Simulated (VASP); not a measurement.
Here is a VASP 6.6.1 calculation.

The input INCAR:

```
PREC = Accurate
ENCUT = 520
EDIFF = 1E-6
ISMEAR = 0
SIGMA = 0.15
LREAL = False
LASPH = True
NELM = 100
ALGO = Fast
ISIF = 2
LWAVE = False
LCHARG = False
GGA = PS
NBANDS = 60
KPAR = 2
```

Contents of KPOINTS:

```
regular mesh
0
Gamma
  14 14 5
```

POSCAR

```
SiNi2
1.0
   -3.8684636248      0.0000000000      0.0000000000
   -1.9342318124     -3.3501877727      0.0000000000
   -0.9673093294     -0.5584763017      9.8339705588
Si Ni
4 8
Direct
    0.2812395833      0.2812395833      0.3125000000
    0.1978895833      0.1978895833      0.8125000000
    0.6562479167      0.6562479167      0.0625000000
    0.5728979167      0.5728979167      0.5625000000
   -0.0729312500     -0.0729312500      0.4375000000
   -0.1562812500     -0.1562812500      0.9375000000
   -0.0312562500      0.9687437500      0.1875000000
   -0.1146062500      0.8853937500      0.6875000000
    0.3229145833      0.3229145833      0.0625000000
    0.2395645833      0.2395645833      0.5625000000
    0.6145729167      0.6145729167      0.3125000000
    0.5312229167      0.5312229167      0.8125000000
```

Potentials or basis: VASP PAW PBE potentials, release 64 (Si, Ni).

Run with:

```bash
$ cat potpaw_PBE.64/Si/POTCAR potpaw_PBE.64/Ni/POTCAR > POTCAR
$ mpirun -np 2 vasp_std > vasp.out
```

Question: Predict the band gap on the k mesh.

Answer: Zero (bands 48 and 49 overlap by 3.14 eV).

Question: Predict the pressure.

Answer: 13.4 GPa.

Stress tensor (GPa, compression positive):
```
14.02  4.40 16.24
 4.40  8.94  9.37
16.24  9.37 17.32
```

Caveat: the cell differs from its parent crystal (the part above a cut slid along it); the stress differs along the axes, from 9 to 17 GPa; the PAW data sets were made with another functional, which shifts forces and pressure a little. Spin polarisation is off, so any magnetic state and its effect on volume and gap are missing.

Timing: the PBEsol single point behind this (12 atoms in its input) needed 18 min of wall time on 2 MPI ranks of Intel Xeon 6975P-C (Granite Rapids). The host was shared with other jobs.
